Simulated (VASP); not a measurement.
A run of VASP 6.6.1 is set up as follows.

File INCAR:

```
PREC = Accurate
ENCUT = 400
EDIFF = 1E-6
ISMEAR = 1
SIGMA = 0.1
LREAL = F
LASPH = T
NELM = 120
ALGO = Normal
ISIF = 2
LWAVE = F
LCHARG = F
LDIPOL = T
IDIPOL = 3
DIPOL = 0.5 0.5 0.632
GGA = PE
NBANDS = 24
GGA_COMPAT = F
NELMDL = -8
```

Contents of KPOINTS:

```
Automatic mesh
0
Gamma
  15 15 1
```

File POSCAR:

```
Ag
1.0
    2.9361876873      0.0000000000      0.0000000000
   -1.4680938437      2.5428131275      0.0000000000
    0.0000000000      0.0000000000     34.1679845240
Ag
3
Direct
    0.3333333333      0.6666666667      0.5615111612
    0.0000000000      1.0000000000      0.6323544571
    0.6666666667      0.3333333333      0.7021284862
```

Potentials or basis: VASP PAW PBE potentials, release 64 (Ag).

The run is started by

```sh
$ cat potpaw_PBE.64/Ag/POTCAR > POTCAR
$ mpirun -np 1 vasp_std > vasp.out
```

(1) What does it give for the largest force?

(2) What does it give for the band gap on the k mesh?

Results:

(1) 0.116 eV/Å.

(2) zero (an odd number of electrons rules out a gap without spin polarisation).

The PBE single point behind this (3 atoms in its input) took 3 min of wall time on one MPI rank of Intel Xeon (Emerald Rapids). The host was shared, so the time is rough.
